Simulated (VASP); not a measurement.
Write the native input for VASP 6.6.1 that does the following.

```
Task                   : single point
Functional             : PBE
Potentials or basis    : VASP PAW PBE potentials, release 64 (Hf_pv, Si, Se)
Cutoff                 : 520 eV
k mesh                 : 4 × 3 × 3
Occupations            : gaussian, width 0.1 eV
Spin                   : no spin polarisation
Dipole correction      : no
Further INCAR settings : ALGO = Normal; EDIFF = 1e-06; NBANDS = 29
```

The structure of HfSiSe lies in POSCAR:

```
HfSiSe
1.0
    4.5182830000     -0.8238870000      1.1846080000
   -0.4583790000      4.7987750000     -1.4423240000
    0.5752460000      1.5104520000      5.2277840000
Hf Si Se
2 2 2
Direct
    0.6081943510      0.5271442216      0.3541243993
    0.2835024584      0.5998385047      0.9400013832
    0.9443818533      0.7601368811      0.6620442559
    0.0116533129      0.0304297104      0.0363955156
    0.5988922012      0.2094330044      0.9313150191
    0.8207230290      0.1207679948      0.4617774016
```

One way to write it, as run:

INCAR

```
PREC     = Accurate       # precision mode
ENCUT    = 520            # plane-wave cutoff, eV
EDIFF    = 1E-6           # SCF threshold, eV
ISMEAR   = 0              # smearing method
SIGMA    = 0.1            # smearing width, eV
LREAL    = False          # projectors in reciprocal space
LASPH    = True           # aspherical terms in the spheres
NELM     = 100            # most SCF steps
ALGO     = Normal         # electronic algorithm
ISIF     = 2              # what is computed and relaxed
LWAVE    = False          # write WAVECAR
LCHARG   = False          # write CHGCAR
GGA      = PE             # functional
NBANDS   = 29             # bands
```

KPOINTS

```
regular mesh
0
Gamma
  4 3 3
```

Potentials or basis: VASP PAW PBE potentials, release 64 (Hf_pv, Si, Se).

Launch:

```bash
$ cat potpaw_PBE.64/Hf_pv/POTCAR potpaw_PBE.64/Si/POTCAR potpaw_PBE.64/Se/POTCAR > POTCAR
$ mpirun -np 1 vasp_std > vasp.out
```

It gave:

```yaml
Pressure: 5.6 GPa
Largest_force: 2.454 eV/Å
Band_gap_on_the_k_mesh: zero (bands 20 and 21 overlap by 0.52 eV)
```

Caveat: the k points lie up to 0.44 Å⁻¹ apart, too coarse for converged energies and pressures of a metal; spin-orbit coupling is left out, which moves the levels of the heavy elements.

It took 72 s on 1 thread of Intel(R) Xeon(R) Platinum 8259CL CPU @ 2.50GHz (Skylake/Cascade Lake) (shared host), peak memory 0.26 GiB.
